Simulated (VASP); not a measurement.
# HfSi2O6 (P-3m1) in VASP: relaxation of cell and atoms with PBE

Aim: the relaxation of cell and atoms of HfSi2O6 with PBE.

All numbers are computed with VASP 6.6.1; they aren't measurements. Logs are shortened: lines on timing, memory, paths and dates and some standing lists are left out, and cuts for length are marked.

### 1 The cell of the first run

The structure is trigonal, space group P-3m1 (No. 164). Conventional cell: a = 3.564 Å, b = 3.564 Å, c = 7.474 Å, α = 90.00°, β = 90.00°, γ = 120.00°. Within 2.8 Å of Hf (site symmetry -3m) lie 8 O at 2.12 to 2.21 Å. Within 2.3 Å of Si (site symmetry 3m) lie 8 O at 1.72 to 2.12 Å. O (site symmetry 3m) has 3 Si at 2.12 Å and 1 Hf at 2.12 Å and 6 O at 2.29 to 2.45 Å within 2.8 Å. Within 2.5 Å of O (site symmetry 3m) lie 1 Si at 1.82 Å and 3 Hf at 2.21 Å and 3 O at 2.45 Å. O (site symmetry 3m) has 4 Si at 1.72 to 2.12 Å and 6 O at 2.29 to 2.39 Å within 2.4 Å.

### 2 Relaxation of cell and atoms, PBE

File INCAR:

```
SYSTEM = HfSi2O6
  PREC = Accurate
  ENCUT = 600
  EDIFF = 1E-6
  ISMEAR = 0
  SIGMA = 0.02
  LREAL = .False.
  LASPH = .True.
  NELM = 80
  ALGO = Normal
  ISIF = 3
  LWAVE = .False.
  LCHARG = .False.
  GGA = PE
  IBRION = 2
  NSW = 100
  EDIFFG = -0.01
```

File KPOINTS:

```
regular mesh
0
Gamma
  12 12 4
  0 0 0
```

File POSCAR:

```
HfSi2O6
1.0
    3.5642213159      0.0000000000      0.0000000000
   -1.7821106580      3.0867062043      0.0000000000
    0.0000000000      0.0000000000      7.4737738311
Hf Si O
1 2 6
Direct
    0.0000000000      0.0000000000      0.5000000000
    0.3333333333      0.6666666667      0.1490542067
    0.6666666667      0.3333333333      0.8509457933
    0.0000000000      0.0000000000      0.2161810008
    0.6666666667      0.3333333333      0.6070691574
    0.3333333333      0.6666666667      0.9189701655
    0.3333333333      0.6666666667      0.3929308426
    0.0000000000      0.0000000000      0.7838189992
    0.6666666667      0.3333333333      0.0810298345
```

Potentials or basis: VASP PAW PBE potentials, release 64 (Hf_pv, Si, O).

The run is started by

```
cat potpaw_PBE.64/Hf_pv/POTCAR potpaw_PBE.64/Si/POTCAR potpaw_PBE.64/O/POTCAR > POTCAR
mpirun -np 1 vasp_std > vasp.out
```

OUTCAR:

```text
SYSTEM = HfSi2O6
   PREC = Accurate
   ENCUT = 600
   EDIFF = 1E-6
   ISMEAR = 0
   LREAL = .False.
   LASPH = .True.
   NELM = 80
   ISIF = 3
   GGA = PE
   IBRION = 2
   NSW = 100
   EDIFFG = -0.01

 ion  position               nearest neighbor table
   1  0.000  0.000  0.500-   4 2.12   8 2.12   7 2.21   5 2.21   5 2.21   7 2.21   5 2.21   7 2.21
                             2 3.33   3 3.33   2 3.33   3 3.33   3 3.33   2 3.33
   2  0.333  0.667  0.149-   6 1.72   7 1.82   4 2.12   4 2.12   4 2.12   9 2.12   9 2.12   9 2.12
                             3 3.03   3 3.03   3 3.03   1 3.33   1 3.33   1 3.33
   3  0.667  0.333  0.851-   9 1.72   5 1.82   8 2.12   8 2.12   8 2.12   6 2.12   6 2.12   6 2.12
                             2 3.03   2 3.03   2 3.03   1 3.33   1 3.33   1 3.33
   4  0.000  0.000  0.216-   2 2.12   2 2.12   2 2.12   1 2.12
   5  0.667  0.333  0.607-   3 1.82   1 2.21   1 2.21   1 2.21
   6  0.333  0.667  0.919-   2 1.72   3 2.12   3 2.12   3 2.12
   7  0.333  0.667  0.393-   2 1.82   1 2.21   1 2.21   1 2.21
   8  0.000  0.000  0.784-   3 2.12   3 2.12   3 2.12   1 2.12
   9  0.667  0.333  0.081-   3 1.72   2 2.12   2 2.12   2 2.12

  LATTYP: Found a hexagonal cell.
 ALAT       =     3.5642213159
 C/A-ratio  =     2.0968882594

  Lattice vectors:

 A1 = (   3.5642213159,   0.0000000000,   0.0000000000)
 A2 = (  -1.7821106580,   3.0867062043,   0.0000000000)
 A3 = (   0.0000000000,   0.0000000000,   7.4737738311)

Analysis of symmetry for initial positions (statically):
=====================================================================
 Subroutine PRICEL returns:
 Original cell was already a primitive cell.

 Routine SETGRP: Setting up the symmetry group for a
 hexagonal supercell.

 Subroutine GETGRP returns: Found 12 space group operations
 (whereof 12 operations were pure point group operations)
 out of a pool of 24 trial point group operations.

The static configuration has the point symmetry D_3d.

Analysis of symmetry for dynamics (positions and initial velocities):
=====================================================================
 Subroutine PRICEL returns:
 Original cell was already a primitive cell.

 Routine SETGRP: Setting up the symmetry group for a
 hexagonal supercell.

 Subroutine GETGRP returns: Found 12 space group operations
 (whereof 12 operations were pure point group operations)
 out of a pool of 24 trial point group operations.

The dynamic configuration has the point symmetry D_3d.

 Subroutine INISYM returns: Found 12 space group operations
 (whereof 12 operations are pure point group operations),
 and found     1 'primitive' translations

----------------------------------------------------------------------------------------

                                     Primitive cell

  volume of cell :      82.2242

  direct lattice vectors                    reciprocal lattice vectors
     3.564221316  0.000000000  0.000000000     0.280566191  0.161984966  0.000000000
    -1.782110658  3.086706204  0.000000000     0.000000000  0.323969932  0.000000000
     0.000000000  0.000000000  7.473773831     0.000000000  0.000000000  0.133801212

  length of vectors
     3.564221316  3.564221316  7.473773831     0.323969932  0.323969932  0.133801212

  position of ions in fractional coordinates (direct lattice)
     0.000000000  0.000000000  0.500000000
     0.333333333  0.666666667  0.149054207
     0.666666667  0.333333333  0.850945793
     0.000000000  0.000000000  0.216181001
     0.666666667  0.333333333  0.607069157
     0.333333333  0.666666667  0.918970165
     0.333333333  0.666666667  0.392930843
     0.000000000  0.000000000  0.783818999
     0.666666667  0.333333333  0.081029835

  ion indices of the primitive-cell ions
   primitive index   ion index
                 1           1
                 2           2
                 3           3
                 4           4
                 5           5
                 6           6
                 7           7
                 8           8
                 9           9

----------------------------------------------------------------------------------------

 KPOINTS: regular mesh

Automatic generation of k-mesh.
 Grid dimensions read from file:
 generate k-points for:   12   12    4

 Generating k-lattice:

  Cartesian coordinates                     Fractional coordinates (reciprocal lattice)
     0.023380516  0.013498747  0.000000000     0.083333333  0.000000000  0.000000000
     0.000000000  0.026997494  0.000000000     0.000000000  0.083333333  0.000000000
     0.000000000  0.000000000  0.033450303     0.000000000  0.000000000  0.250000000

  Length of vectors
     0.026997494  0.026997494  0.033450303

  Shift w.r.t. Gamma in fractional coordinates (k-lattice)
     0.000000000  0.000000000  0.000000000

 Subroutine IBZKPT returns following result:
 ===========================================

 Found     69 irreducible k-points:

 Following reciprocal coordinates:
            Coordinates               Weight
  0.000000  0.000000  0.000000      1.000000
  0.083333 -0.000000  0.000000      6.000000
  0.166667 -0.000000  0.000000      6.000000
  0.250000  0.000000  0.000000      6.000000
  0.333333  0.000000  0.000000      6.000000
  0.416667 -0.000000  0.000000      6.000000
[... 16 lines left out ...]
  0.166667 -0.000000  0.250000      6.000000
  0.000000  0.166667  0.250000      6.000000
 [... further k-points ...]
   k-points           NKPTS =     69   k-points in BZ     NKDIM =     69   number of bands    NBANDS=     32
   number of dos      NEDOS =    301   number of ions     NIONS =      9
   total plane-waves  NPLWV =  47040
   dimension x,y,z NGX =    28 NGY =   28 NGZ =   60
   dimension x,y,z NGXF=    56 NGYF=   56 NGZF=  120
   ions per type =               1   2   6
   NGX,Y,Z   is equivalent  to a cutoff of  13.06, 13.06, 13.35 a.u.
   NGXF,Y,Z  is equivalent  to a cutoff of  26.12, 26.12, 26.69 a.u.
 SYSTEM =  HfSi2O6
   PREC   = accura    normal or accurate (medium, high low for compatibility)
   ISTART =      0    job   : 0-new  1-cont  2-samecut
   ICHARG =      2    charge: 1-file 2-atom 10-const
   ISPIN  =      1    spin polarized calculation?
   LNONCOLLINEAR =      F non collinear calculations
   LSORBIT =      F    spin-orbit coupling
   LASPH  =      T    aspherical Exc in radial PAW
   ENCUT  =  600.0 eV  44.10 Ry    6.64 a.u.   7.12  7.12 14.93*2*pi/ulx,y,z
   NELM   =     80;   NELMIN=  2; NELMDL= -5     # of ELM steps
   EDIFF  = 0.1E-05   stopping-criterion for ELM
   LREAL  =      F    real-space projection
   EDIFFG = -.1E-01   stopping-criterion for IOM
   NSW    =    100    number of steps for IOM
   IBRION =      2    ionic relax: 0-MD 1-quasi-New 2-CG
   NFREE  =      1    steps in history (QN), initial steepest desc. (CG)
   ISIF   =      3    stress and relaxation
   ISYM   =      2    0-nonsym 1-usesym 2-fastsym
   POTIM  = 0.5000    time-step for ionic-motion
   TEBEG  =    0.0;   TEEND  =   0.0 temperature during run
   PSTRESS=    0.0 pullay stress
   NELECT =      54.0000    total number of electrons
   NUPDOWN=      -1.0000    fix difference up-down
   EMIN   =  10.00;   EMAX   =-10.00  energy-range for DOS
   EFERMI =   0.00;   METHOD = LEGACY
   ISMEAR =     0;   SIGMA  =   0.02  broadening in eV -4-tet -1-fermi 0-gaus
   EFERMI_NEDOS =   21; number of points for ismear=-14 and -15
   IALGO  =     38    algorithm
   IMIX   =      4    mixing-type and parameters
     AMIX     =   0.40;   BMIX     =  1.00
     AMIX_MAG =   1.60;   BMIX_MAG =  1.00
  volume/ion in A,a.u.               =       9.14        61.65
  Fermi-wavevector in a.u.,A,eV,Ry     =   1.423004  2.689088 27.550986  2.024940
  Thomas-Fermi vector in A             =   2.543648
   LORBIT       =      0    0 simple, 1 ext, 2 COOP (PROOUT), +10 PAW based schemes
   GGA     = PE    functional components
   LHFCALC =     F    Hartree Fock is set to
   AEXX    =    0.0000 exact exchange contribution
   IVDW    =     0    specifies the selected vdW correction
   LEPSILON=     F    determine dielectric tensor
   LRPA    =     F    only Hartree local field effects (RPA)
 conjugate gradient relaxation of ions
 non-spin polarized calculation
 Gauss-broadening in eV      SIGMA  =   0.02
  energy-cutoff  :      600.00
  volume of cell :       82.22
 maximum number of plane-waves:      2778
   NGX = 15   NGY = 15   NGZ = 29

--------------------------------------- Ionic step        1  -------------------------------------------

 number of electron      53.9999996 magnetization

 Free energy of the ion-electron system (eV)
  ---------------------------------------------------
  ext. energy  EPLUGINS =         0.00000000
  ---------------------------------------------------
  free energy    TOTEN  =       -69.84710951 eV

  energy without entropy =      -69.84710951  energy(sigma->0) =      -69.84710951

------------------------ aborting loop because EDIFF is reached ----------------------------------------

  FORCE on cell =-STRESS in cart. coord.  units (eV):
  Direction    XX          YY          ZZ          XY          YZ          ZX
  --------------------------------------------------------------------------------------
  -------------------------------------------------------------------------------------
  Total       -0.8422497     -0.8422497     -0.6693958      0.0000000     -0.0000000     -0.0000000
  in kB      -16.4116240    -16.4116240    -13.0434846      0.0000000     -0.0000000     -0.0000000
  external PRESSURE =     -15.2889109 kB  Pullay stress =       0.0000000 kB
[... 110 lines left out ...]
  FREE ENERGIE OF THE ION-ELECTRON SYSTEM (eV)
  ---------------------------------------------------
  free  energy   TOTEN  =       -69.8517460515 eV

  energy  without entropy=      -69.8517460515  energy(sigma->0) =      -69.85174605

[... ionic steps 4 to 7 ...]

--------------------------------------- Ionic step        8  -------------------------------------------

 number of electron      53.9999996 magnetization

------------------------ aborting loop because EDIFF is reached ----------------------------------------

  FORCE on cell =-STRESS in cart. coord.  units (eV):
  Direction    XX          YY          ZZ          XY          YZ          ZX
  --------------------------------------------------------------------------------------
  -------------------------------------------------------------------------------------
  Total       -0.0573898     -0.0573898      0.0472372      0.0000000     -0.0000000     -0.0000000
  in kB       -1.1259341     -1.1259341      0.9267490      0.0000000     -0.0000000     -0.0000000
  external PRESSURE =      -0.4417064 kB  Pullay stress =       0.0000000 kB
[... 71 lines left out ...]
  energy  without entropy=      -69.8530976218  energy(sigma->0) =      -69.85309762

--------------------------------------- Ionic step       10  -------------------------------------------

 number of electron      53.9999996 magnetization

 Free energy of the ion-electron system (eV)
  ---------------------------------------------------
  ext. energy  EPLUGINS =         0.00000000
  ---------------------------------------------------
  free energy    TOTEN  =       -69.85316795 eV

  energy without entropy =      -69.85316795  energy(sigma->0) =      -69.85316795

 E-fermi :   7.3353     XC(G=0): -12.0327

 val. band max:        7.1750100189   @ k =   0.5000   0.0000   0.0000
 cond. band min:       9.0691960774   @ k =   0.5000   0.0000   0.0000
 fundamental gap:      1.8941860585
 Fermi energy:         7.3353030747

 k-point     1 :       0.0000    0.0000    0.0000
  band No.  band energies     occupation
      1     -23.8740      2.00000
      2     -23.8428      2.00000
      3     -23.8428      2.00000
      4     -14.1788      2.00000
      5     -12.8923      2.00000
      6     -12.3466      2.00000
[... 829 lines left out ...]
     31      12.3552      0.00000
     32      13.3059      0.00000

 [... further k-points ...]
[... 5 lines left out ...]
  --------------------------------------------------------------------------------------
  -------------------------------------------------------------------------------------
  Total       -0.0163754     -0.0163754      0.0475904      0.0000000     -0.0000000     -0.0000000
  in kB       -0.3213538     -0.3213538      0.9339244      0.0000000     -0.0000000     -0.0000000
  external PRESSURE =       0.0970722 kB  Pullay stress =       0.0000000 kB
[... 24 lines left out ...]
  FREE ENERGIE OF THE ION-ELECTRON SYSTEM (eV)
  ---------------------------------------------------
  free  energy   TOTEN  =       -69.8531679497 eV

  energy  without entropy=      -69.8531679497  energy(sigma->0) =      -69.85316795

 reached required accuracy - stopping structural energy minimisation
```

It took 26 min on 1 thread of Intel Xeon 8259CL, shared host; peak memory 0.35 GiB.

Results:

| Property | Result |
| --- | --- |
| Free energy | -69.8532 eV |
| Relaxed volume | 9.07 Å³/atom |
| Relaxed cell | a = 3.549 Å, b = 3.549 Å, c = 7.484 Å, α = 90.00°, β = 90.00°, γ = 120.00° |
| Space group after relaxing (to 0.1 Å) | P-3m1 (No. 164) |
| Energy gained by relaxing | 0.7 meV/atom |
| Ionic steps | 10 |
| Pressure after relaxing | 0.0 GPa |
| Largest force after relaxing | 0.008 eV/Å |
| Band gap on the k mesh | 1.89 eV |

Forces in eV/Å, atoms in the order of the input:
```
Hf   0.000  0.000  0.000
Si   0.000  0.000 -0.006
Si   0.000  0.000  0.006
O    0.000  0.000 -0.005
O    0.000  0.000  0.004
O    0.000  0.000 -0.008
O    0.000  0.000 -0.004
O    0.000  0.000  0.005
O    0.000  0.000  0.008
```

The path:
| step | energy change (eV) | largest force (eV/Å) | pressure (GPa) | volume (Å³) |
| --- | --- | --- | --- | --- |
| 1 | 0.0000 | 0.1578 | -1.53 | 82.22 |
| 2 | -0.0029 | 0.1081 | 1.57 | 81.19 |
| 3 | -0.0046 | 0.0880 | 0.38 | 81.58 |
| 4 | -0.0054 | 0.0869 | -0.07 | 81.62 |
| 5 | -0.0056 | 0.0359 | 0.09 | 81.60 |
| 6 | -0.0058 | 0.0266 | -0.05 | 81.66 |
| 7 | -0.0058 | 0.0260 | -0.04 | 81.66 |
| 8 | -0.0060 | 0.0173 | -0.04 | 81.66 |
| 9 | -0.0060 | 0.0164 | -0.04 | 81.67 |
| 10 | -0.0061 | 0.0077 | 0.01 | 81.64 |

Final structure:
```
Hf Si O
1.0
     3.54905    0.00000    0.00000
    -1.77453    3.07357    0.00000
     0.00000    0.00000    7.48450
Hf Si O
1 2 6
Direct
  0.00000 0.00000 0.50000
  0.33333 0.66667 0.14972
  0.66667 0.33333 0.85028
  0.00000 0.00000 0.21742
  0.66667 0.33333 0.60588
  0.33333 0.66667 0.91888
  0.33333 0.66667 0.39412
  0.00000 0.00000 0.78258
  0.66667 0.33333 0.08112
```

Levels at points of the mesh, in eV from the valence-band top:
| k point | band 25 | band 26 | band 27 | band 28 | band 29 | band 30 |
| --- | --- | --- | --- | --- | --- | --- |
| (0.00, 0.00, 0.00) | -1.49 | -1.21 | -1.21 | 2.36 | 3.26 | 3.26 |
| (0.50, 0.00, 0.00) | -1.57 | -0.36 | 0.00 | 1.89 | 3.93 | 5.25 |
| (0.00, 0.00, 0.50) | -2.33 | -1.65 | -1.65 | 3.13 | 3.13 | 3.34 |
| (0.50, 0.00, 0.50) | -0.73 | -0.35 | -0.34 | 2.30 | 3.95 | 4.23 |

Caveat: spin-orbit coupling is left out, which moves the levels of the heavy elements. A k mesh can miss the band edges.
